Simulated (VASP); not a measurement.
ZnCu2SnS4: single point with PBEsol

Crystal: ZnCu2SnS4.

```
Sn Zn Cu S
1.0
    -2.68774    2.68774    5.37369
     2.68774   -2.68774    5.37369
     2.68774    2.68774   -5.37369
Sn Zn Cu S
1 1 2 4
Cartesian
  0.0000 0.0000 5.3737
  2.6877 0.0000 2.6868
  0.0000 2.6877 2.6868
  0.0000 0.0000 0.0000
  1.3956 1.4431 3.9768
  -1.4431 1.3956 6.7706
  1.2921 1.2447 -1.3969
  4.1308 1.2921 1.3969
```

```json
{"Program": "VASP 6.6.1", "Task": "single point", "Functional": "PBEsol", "Potentials or basis": "VASP PAW PBE potentials, release 64 (Sn_d, Zn, Cu, S)", "Cutoff": "520 eV", "k mesh": "7 × 7 × 7", "Occupations": "fermi-dirac, width 0.05 eV", "Spin": "no spin polarisation", "Dipole correction": "no", "Further INCAR settings": "ALGO = Normal; EDIFF = 1e-06; NBANDS = 46"}
```

```yaml
Pressure: 0.2 GPa
Largest_force: 0.036 eV/Å
Band_gap_on_the_k_mesh: 0.13 eV
```

Forces on the atoms (eV/Å):
```
Sn   0.000  0.000  0.000
Zn   0.000  0.000  0.000
Cu   0.000  0.000  0.000
Cu   0.000  0.000  0.000
S   -0.018 -0.023  0.021
S    0.023 -0.018 -0.021
S    0.018  0.023  0.021
S   -0.023  0.018 -0.021
```

Levels at points of the mesh, in eV from the valence-band top:
| k point | band 34 | band 35 | band 36 | band 37 | band 38 | band 39 |
| --- | --- | --- | --- | --- | --- | --- |
| (0.00, 0.00, 0.00) | -0.05 | -0.05 | 0.00 | 0.13 | 1.79 | 2.67 |

Run time: 11 min on 1 thread of Intel(R) Xeon(R) Platinum 8488C (Sapphire Rapids), with other jobs on the host, peak memory 0.59 GiB.

Caveat: semilocal functionals underestimate gaps, and a narrow one can read as zero; the PAW data sets were made with another functional, which shifts forces and pressure a little; spin-orbit coupling is left out, which moves the levels of the heavy elements.
